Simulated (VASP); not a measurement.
A run of VASP 6.6.1 is set up as follows.

Contents of POSCAR:

```
As2S
1.0
   -3.5064800000      3.5064800000      2.4859190000
    3.5064800000     -3.5064800000      2.4859190000
    3.5064800000      3.5064800000     -2.4859190000
As S
4 2
Direct
    0.8750000000      0.1250000000      0.7500000000
    0.3750000000      0.1250000000      0.2500000000
    0.8750000000      0.6250000000      0.7500000000
    0.8750000000      0.1250000000      0.2500000000
    0.5000000000      0.5000000000      0.0000000000
    0.2500000000      0.7500000000      0.5000000000
```

Contents of INCAR.step1:

```
PREC     = Accurate       # precision mode
ENCUT    = 520            # plane-wave cutoff, eV
ISMEAR   = 0              # smearing method
SIGMA    = 0.1            # smearing width, eV
LREAL    = F              # projectors in reciprocal space
LASPH    = T              # aspherical terms in the spheres
NELM     = 100            # most SCF steps
NBANDS   = 25             # bands
GGA      = PE             # functional
ALGO     = Normal         # electronic algorithm
EDIFF    = 1E-4           # SCF threshold, eV
LWAVE    = T              # write WAVECAR
LCHARG   = F              # write CHGCAR
```

Contents of INCAR.step2:

```
PREC     = Accurate       # precision mode
ENCUT    = 520            # plane-wave cutoff, eV
EDIFF    = 1E-7           # SCF threshold, eV
ISMEAR   = 0              # smearing method
SIGMA    = 0.1            # smearing width, eV
LREAL    = F              # projectors in reciprocal space
LASPH    = T              # aspherical terms in the spheres
NELM     = 100            # most SCF steps
ALGO     = Normal         # electronic algorithm
ISIF     = 2              # what is computed and relaxed
LWAVE    = F              # write WAVECAR
LCHARG   = F              # write CHGCAR
METAGGA  = R2SCAN         # meta-GGA
LMIXTAU  = T            
NBANDS   = 25             # bands
ISTART   = 1
```

KPOINTS

```
Automatic mesh
0
Gamma
  4 4 4
```

Potentials or basis: VASP PAW PBE potentials, release 64 (As, S).

Launch:

```console
$ cat potpaw_PBE.64/As/POTCAR potpaw_PBE.64/S/POTCAR > POTCAR
$ cp INCAR.step1 INCAR
$ mpirun -np 1 vasp_std > vasp.out
$ cp INCAR.step2 INCAR
$ mpirun -np 1 vasp_std > vasp.out
```

(1) Predict the band gap on the k mesh.

(2) What does it give for the pressure?

Answers

(1) zero (bands 16 and 17 overlap by 0.19 eV).

(2) -2.2 GPa.

Caveat: the k points lie up to 0.39 Å⁻¹ apart; semilocal functionals underestimate gaps, and a narrow one can read as zero; the PAW data sets were made with another functional, which shifts forces and pressure a little.

Run time: the r2SCAN single point behind this (6 atoms in its input) took 94 s on one MPI rank of Intel Xeon 6975P-C (Granite Rapids). The host was shared with other jobs.
